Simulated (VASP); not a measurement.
# HgTe (zincblende type) (F-43m) in VASP: single point with LDA

Aim: the single point of HgTe (zincblende type) with LDA.

Everything below comes from runs of VASP 6.6.1. Logs are shortened: lines on timing, memory, paths and dates and some standing lists are left out, and cuts for length are marked.

### Step 1. The cell of the first run

The structure is cubic, space group F-43m (No. 216). The conventional cell has a = 6.434 Å, b = 6.434 Å, c = 6.434 Å, α = 90.00°, β = 90.00°, γ = 90.00°. Hg (site symmetry -43m) has 4 Te at 2.79 Å within 3.7 Å. Te (site symmetry -43m) has 4 Hg at 2.79 Å within 3.7 Å.

### Step 2. Single point, LDA (33.29 Å³/atom)

Contents of INCAR:

```
SYSTEM = HgTe
  PREC = Accurate
  ENCUT = 500
  EDIFF = 1E-6
  ISMEAR = -1
  SIGMA = 0.05
  LREAL = .FALSE.
  LASPH = .TRUE.
  NELM = 120
  ALGO = Normal
  ISIF = 2
  LWAVE = .FALSE.
  LCHARG = .FALSE.
  GGA = CA
  NBANDS = 16
  GGA_COMPAT = .FALSE.
```

Contents of KPOINTS:

```
regular mesh
0
G
  11 11 11
  0 0 0
```

Contents of POSCAR:

```
HgTe
1.0
    0.0000000000      3.2169425638      3.2169425638
    3.2169425638      0.0000000000      3.2169425638
    3.2169425638      3.2169425638      0.0000000000
Hg Te
1 1
Direct
    0.0000000000      0.0000000000      0.0000000000
    0.2500000000      0.2500000000      0.2500000000
```

Potentials or basis: VASP PAW LDA potentials, release 64 (Hg, Te).

Started as:

```sh
> cat potpaw_LDA.64/Hg/POTCAR potpaw_LDA.64/Te/POTCAR > POTCAR
> mpirun -np 1 vasp_std > vasp.out
```

OUTCAR:

```text
SYSTEM = HgTe
   PREC = Accurate
   ENCUT = 500
   EDIFF = 1E-6
   ISMEAR = -1
   LREAL = .FALSE.
   LASPH = .TRUE.
   NELM = 120
   ISIF = 2
   GGA = CA

 ion  position               nearest neighbor table
   1  0.000  0.000  0.000-   2 2.79   2 2.79   2 2.79   2 2.79
   2  0.250  0.250  0.250-   1 2.79   1 2.79   1 2.79   1 2.79

  LATTYP: Found a face centered cubic cell.
 ALAT       =     6.4338851276

  Lattice vectors:

 A1 = (   0.0000000000,   3.2169425638,   3.2169425638)
 A2 = (   3.2169425638,   0.0000000000,   3.2169425638)
 A3 = (   3.2169425638,   3.2169425638,   0.0000000000)

Analysis of symmetry for initial positions (statically):
=====================================================================
 Subroutine PRICEL returns:
 Original cell was already a primitive cell.

 Routine SETGRP: Setting up the symmetry group for a
 face centered cubic supercell.

 Subroutine GETGRP returns: Found 24 space group operations
 (whereof 24 operations were pure point group operations)
 out of a pool of 48 trial point group operations.

The static configuration has the point symmetry T_d .

Analysis of symmetry for dynamics (positions and initial velocities):
=====================================================================
 Subroutine PRICEL returns:
 Original cell was already a primitive cell.

 Routine SETGRP: Setting up the symmetry group for a
 face centered cubic supercell.

 Subroutine GETGRP returns: Found 24 space group operations
 (whereof 24 operations were pure point group operations)
 out of a pool of 48 trial point group operations.

The dynamic configuration has the point symmetry T_d .

 Subroutine INISYM returns: Found 24 space group operations
 (whereof 24 operations are pure point group operations),
 and found     1 'primitive' translations

----------------------------------------------------------------------------------------

                                     Primitive cell

  volume of cell :      66.5825

  direct lattice vectors                    reciprocal lattice vectors
     0.000000000  3.216942564  3.216942564    -0.155427083  0.155427083  0.155427083
     3.216942564  0.000000000  3.216942564     0.155427083 -0.155427083  0.155427083
     3.216942564  3.216942564  0.000000000     0.155427083  0.155427083 -0.155427083

  length of vectors
     4.549443803  4.549443803  4.549443803     0.269207605  0.269207605  0.269207605

  position of ions in fractional coordinates (direct lattice)
     0.000000000  0.000000000  0.000000000
     0.250000000  0.250000000  0.250000000

  ion indices of the primitive-cell ions
   primitive index   ion index
                 1           1
                 2           2

----------------------------------------------------------------------------------------

 KPOINTS: regular mesh

Automatic generation of k-mesh.
 Grid dimensions read from file:
 generate k-points for:   11   11   11

 Generating k-lattice:

  Cartesian coordinates                     Fractional coordinates (reciprocal lattice)
    -0.014129735  0.014129735  0.014129735     0.090909091  0.000000000  0.000000000
     0.014129735 -0.014129735  0.014129735     0.000000000  0.090909091  0.000000000
     0.014129735  0.014129735 -0.014129735     0.000000000  0.000000000  0.090909091

  Length of vectors
     0.024473419  0.024473419  0.024473419

  Shift w.r.t. Gamma in fractional coordinates (k-lattice)
     0.000000000  0.000000000  0.000000000

 Subroutine IBZKPT returns following result:
 ===========================================

 Found     56 irreducible k-points:

 Following reciprocal coordinates:
            Coordinates               Weight
  0.000000  0.000000  0.000000      1.000000
  0.090909  0.000000  0.000000      8.000000
  0.181818  0.000000  0.000000      8.000000
  0.272727  0.000000  0.000000      8.000000
  0.363636  0.000000  0.000000      8.000000
  0.454545  0.000000  0.000000      8.000000
[... 16 lines left out ...]
 -0.272727  0.181818  0.000000     24.000000
 -0.181818  0.181818  0.000000     12.000000
 [... further k-points ...]
   k-points           NKPTS =     56   k-points in BZ     NKDIM =     56   number of bands    NBANDS=     16
   number of dos      NEDOS =    301   number of ions     NIONS =      2
   total plane-waves  NPLWV =  46656
   dimension x,y,z NGX =    36 NGY =   36 NGZ =   36
   dimension x,y,z NGXF=    72 NGYF=   72 NGZF=   72
   ions per type =               1   1
   NGX,Y,Z   is equivalent  to a cutoff of  13.16, 13.16, 13.16 a.u.
   NGXF,Y,Z  is equivalent  to a cutoff of  26.31, 26.31, 26.31 a.u.
 SYSTEM =  HgTe
   PREC   = accura    normal or accurate (medium, high low for compatibility)
   ISTART =      0    job   : 0-new  1-cont  2-samecut
   ICHARG =      2    charge: 1-file 2-atom 10-const
   ISPIN  =      1    spin polarized calculation?
   LNONCOLLINEAR =      F non collinear calculations
   LSORBIT =      F    spin-orbit coupling
   LASPH  =      T    aspherical Exc in radial PAW
   ENCUT  =  500.0 eV  36.75 Ry    6.06 a.u.   8.29  8.29  8.29*2*pi/ulx,y,z
   NELM   =    120;   NELMIN=  2; NELMDL= -5     # of ELM steps
   EDIFF  = 0.1E-05   stopping-criterion for ELM
   LREAL  =      F    real-space projection
   EDIFFG = 0.1E-04   stopping-criterion for IOM
   NSW    =      0    number of steps for IOM
   IBRION =     -1    ionic relax: 0-MD 1-quasi-New 2-CG
   NFREE  =      0    steps in history (QN), initial steepest desc. (CG)
   ISIF   =      2    stress and relaxation
   ISYM   =      2    0-nonsym 1-usesym 2-fastsym
   POTIM  = 0.5000    time-step for ionic-motion
   TEBEG  =    0.0;   TEEND  =   0.0 temperature during run
   PSTRESS=    0.0 pullay stress
   NELECT =      18.0000    total number of electrons
   NUPDOWN=      -1.0000    fix difference up-down
   EMIN   =  10.00;   EMAX   =-10.00  energy-range for DOS
   EFERMI =   0.00;   METHOD = LEGACY
   ISMEAR =    -1;   SIGMA  =   0.05  broadening in eV -4-tet -1-fermi 0-gaus
   EFERMI_NEDOS =   21; number of points for ismear=-14 and -15
   IALGO  =     38    algorithm
   IMIX   =      4    mixing-type and parameters
     AMIX     =   0.40;   BMIX     =  1.00
     AMIX_MAG =   1.60;   BMIX_MAG =  1.00
  volume/ion in A,a.u.               =      33.29       224.66
  Fermi-wavevector in a.u.,A,eV,Ry     =   1.058552  2.000374 15.245779  1.120533
  Thomas-Fermi vector in A             =   2.193866
   LORBIT       =      0    0 simple, 1 ext, 2 COOP (PROOUT), +10 PAW based schemes
   GGA     = CA    functional components
   LHFCALC =     F    Hartree Fock is set to
   AEXX    =    0.0000 exact exchange contribution
   IVDW    =     0    specifies the selected vdW correction
   LEPSILON=     F    determine dielectric tensor
   LRPA    =     F    only Hartree local field effects (RPA)
 non-spin polarized calculation
  energy-cutoff  :      500.00
  volume of cell :       66.58
 maximum number of plane-waves:      1711
 NGX is ok and might be reduce to    36

 number of electron      18.0000000 magnetization

 Free energy of the ion-electron system (eV)
  ---------------------------------------------------
  ext. energy  EPLUGINS =         0.00000000
  ---------------------------------------------------
  free energy    TOTEN  =        -5.03833184 eV

  energy without entropy =       -5.03802544  energy(sigma->0) =       -5.03817864

 E-fermi :   3.1387     XC(G=0):  -9.1614

 val. band max:        3.0537140644   @ k =   0.0000   0.0000   0.0000
 cond. band min:       3.4995972914   @ k =   0.0909   0.0000   0.0000
 fundamental gap:      0.4458832270
 Fermi energy:         3.1386895500

 k-point     1 :       0.0000    0.0000    0.0000
  band No.  band energies     occupation
      1      -9.0894      2.00000
      2      -4.4037      2.00000
      3      -4.4037      2.00000
      4      -4.4037      2.00000
      5      -3.8534      2.00000
      6      -3.8534      2.00000
[... 8 lines left out ...]
     15      12.5865      0.00000
     16      12.5865      0.00000

 k-point     2 :       0.0909    0.0000    0.0000
  band No.  band energies     occupation
      1      -9.0465      2.00000
      2      -4.3916      2.00000
      3      -4.3916      2.00000
      4      -4.3905      2.00000
      5      -3.8549      2.00000
      6      -3.8549      2.00000
[... 8 lines left out ...]
     15      11.9070      0.00000
     16      11.9070      0.00000

 k-point     3 :       0.1818    0.0000    0.0000
  band No.  band energies     occupation
      1      -8.9281      2.00000
      2      -4.3602      2.00000
      3      -4.3602      2.00000
      4      -4.3374      2.00000
      5      -3.8569      2.00000
      6      -3.8569      2.00000
[... 8 lines left out ...]
     15      11.4813      0.00000
     16      11.4813      0.00000

 k-point     4 :       0.2727    0.0000    0.0000
  band No.  band energies     occupation
      1      -8.7654      2.00000
      2      -4.3227      2.00000
      3      -4.3227      2.00000
      4      -4.2087      2.00000
      5      -3.8538      2.00000
      6      -3.8538      2.00000
[... 8 lines left out ...]
     15      11.5286      0.00000
     16      11.5286      0.00000
[... 324 lines left out ...]
 k-point    22 :      -0.3636    0.1818    0.0000
  band No.  band energies     occupation
      1      -8.4555      2.00000
      2      -4.2511      2.00000
      3      -4.2314      2.00000
      4      -3.8810      2.00000
      5      -3.8558      2.00000
      6      -3.6442      2.00000
[... 8 lines left out ...]
     15      11.7623      0.00000
     16      12.7537      0.00000

 k-point    23 :      -0.2727    0.1818    0.0000
  band No.  band energies     occupation
      1      -8.5645      2.00000
      2      -4.2661      2.00000
      3      -4.2615      2.00000
      4      -4.0179      2.00000
      5      -3.8735      2.00000
      6      -3.7975      2.00000
[... 8 lines left out ...]
     15      12.1433      0.00000
     16      13.3049      0.00000

 k-point    24 :      -0.1818    0.1818    0.0000
  band No.  band energies     occupation
      1      -8.7102      2.00000
      2      -4.3090      2.00000
      3      -4.2896      2.00000
      4      -4.1952      2.00000
      5      -3.8778      2.00000
      6      -3.8264      2.00000
[... 8 lines left out ...]
     15      12.0837      0.00000
     16      12.3299      0.00000

 [... further k-points ...]
[... 5 lines left out ...]
  --------------------------------------------------------------------------------------
  -------------------------------------------------------------------------------------
  Total        0.1201343      0.1201343      0.1201343     -0.0000000     -0.0000000      0.0000000
  in kB        2.8907980      2.8907980      2.8907980     -0.0000000     -0.0000000      0.0000000
  external PRESSURE =       2.8907980 kB  Pullay stress =       0.0000000 kB

 VOLUME and BASIS-vectors are now :
 -----------------------------------------------------------------------------
  energy-cutoff  :      500.00
  volume of cell :       66.58
      direct lattice vectors                 reciprocal lattice vectors
     0.000000000  3.216942564  3.216942564    -0.155427083  0.155427083  0.155427083
     3.216942564  0.000000000  3.216942564     0.155427083 -0.155427083  0.155427083
     3.216942564  3.216942564  0.000000000     0.155427083  0.155427083 -0.155427083

 POSITION                                       TOTAL-FORCE (eV/Angst)
 -----------------------------------------------------------------------------------
      0.00000      0.00000      0.00000         0.000000      0.000000      0.000000
      1.60847      1.60847      1.60847        -0.000000     -0.000000     -0.000000
 -----------------------------------------------------------------------------------
    total drift:                                0.000000      0.000000     -0.000000

  FREE ENERGIE OF THE ION-ELECTRON SYSTEM (eV)
  ---------------------------------------------------
  free  energy   TOTEN  =        -5.0383318384 eV

  energy  without entropy=       -5.0380254385  energy(sigma->0) =       -5.03817864
```

Run time: 33 s. Hardware: 1 thread of Intel Xeon 8481C, shared host; peak memory 0.21 GiB.

What came out:

| Quantity | Value |
| --- | --- |
| Free energy | -5.0383 eV |
| Pressure | 0.3 GPa |
| Band gap on the k mesh | zero (filled and empty bands touch) |

Caveat: semilocal functionals underestimate gaps, and a narrow one can read as zero; spin-orbit coupling is left out, which moves the levels of the heavy elements.

The gap in the log of VASP goes by the Fermi energy; the results here count the filled bands.